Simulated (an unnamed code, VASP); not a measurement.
## One calculation of Y, two programs

```
Y
1.0
    -4.68597    0.00000    0.00000
    -2.34298   -4.22091    4.24166
    -2.34298    4.22091    4.24166
Y
1
Direct
  0.00512 0.99488 0.99488
```

Alike in both runs: task single point; functional PBE; k mesh 8 × 8 × 8; occupations gaussian, width 0.1 eV; collinear spin.

|  | VASP | unnamed code |
| --- | --- | --- |
| version | VASP 6.6.1 | unnamed code |
| potentials or method | VASP PAW PBE potentials, release 64 (Y_sv), cutoff 400 eV | scalar-relativistic, plane waves, PAW |
| valence electrons in the cell | 11 | 11 |

VASP gave:

```
gap on the k mesh at the Fermi level (eV)                     : none
net moment per atom (μB)                                      : 1.04
size of the moment on the site where the two differ most (μB) : 0.64
```

Q: What did the unnamed code give for the same quantities?

A: gap on the k mesh at the Fermi level (eV): none; net moment per atom (μB): 1.08; size of the moment on the site where the two differ most (μB): 0.87.

Site moments also hang on the region over which each program counts them. A gap of «none» marks a metal or a gap that the smearing closes.

Run times:

|  | VASP | unnamed code |
| --- | --- | --- |
| wall time | not given | 24 s |
| run on | 1 core | 4 threads |
| processor | Intel Xeon Platinum 8375C (Ice Lake) | Arm Neoverse N1 |
| launch command | `mpirun -np 1 vasp_std > vasp.out` | `dft run input.yaml --threads 4 --pin off --max-ram 8192MiB --backend cpu --events-out ev --progress --plain --runs-dir out` |

Each run was timed once on a host shared with other jobs, which can slow it. A time includes anything else that the run computed. The unnamed code was a development build. These times show the scale of the cost.
